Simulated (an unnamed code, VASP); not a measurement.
Si3GeO8: VASP beside the unnamed code

```
Si Ge O
1.0
     3.02469   -3.05070    0.00000
     3.02469    3.05070    0.00000
     0.00000    0.00000    5.49414
Si Ge O
3 1 8
Direct
  0.00000 0.00000 0.74576
  0.00000 0.00000 0.25424
  0.50000 0.50000 0.50000
  0.50000 0.50000 0.00000
  0.69750 0.69750 0.73799
  0.69750 0.69750 0.26201
  0.81544 0.18456 0.00000
  0.80726 0.19274 0.50000
  0.30250 0.30250 0.73799
  0.30250 0.30250 0.26201
  0.18456 0.81544 0.00000
  0.19274 0.80726 0.50000
```

Alike in both runs: functional PBE; k mesh 6 × 6 × 4; no spin polarisation.

The unnamed code relaxed the structure, and its values are those at the end. VASP's run is a single point on that final structure, the one shown.

|  | VASP | unnamed code |
| --- | --- | --- |
| version | VASP 6.6.1 | unnamed code |
| potentials or method | VASP PAW PBE potentials, release 64 (Si, Ge_d, O) | scalar-relativistic, plane waves, PAW |
| plane-wave cutoff (eV) | 600 | 420 |
| occupations | gaussian, width 0.01 eV | fixed |
| valence electrons in the cell | 74 | 74 |

|  | VASP | unnamed code | unnamed code less VASP |
| --- | --- | --- | --- |
| gap on the k mesh at the Fermi level (eV) | 3.56 | 3.57 | +0.007 |
| least direct gap on the mesh (eV) | 3.56 | 3.57 | +0.007 |
| pressure (GPa) | -0.2 | 0.0 | +0.24 |
| rms of the force components (eV/Å) | 0.008 | 0.000 | -0.0076 |

Run times:

|  | VASP | unnamed code |
| --- | --- | --- |
| wall time | not given | 35 s |
| run on | 1 core | 1 thread |
| processor | virtual AMD Turin | AMD EPYC 9R45 (Zen 5) |
| launch command | `mpirun -np 1 vasp_std > vasp.out` | `dft run input.yaml --threads 1 --pin off --max-ram 2560MiB --backend cpu --events-out ev --progress --plain --runs-dir out` |

Each time is that of a single run on a shared host, so it is rough. The unnamed code's time covers its whole relaxation, of 8 steps. The unnamed code was a development build.
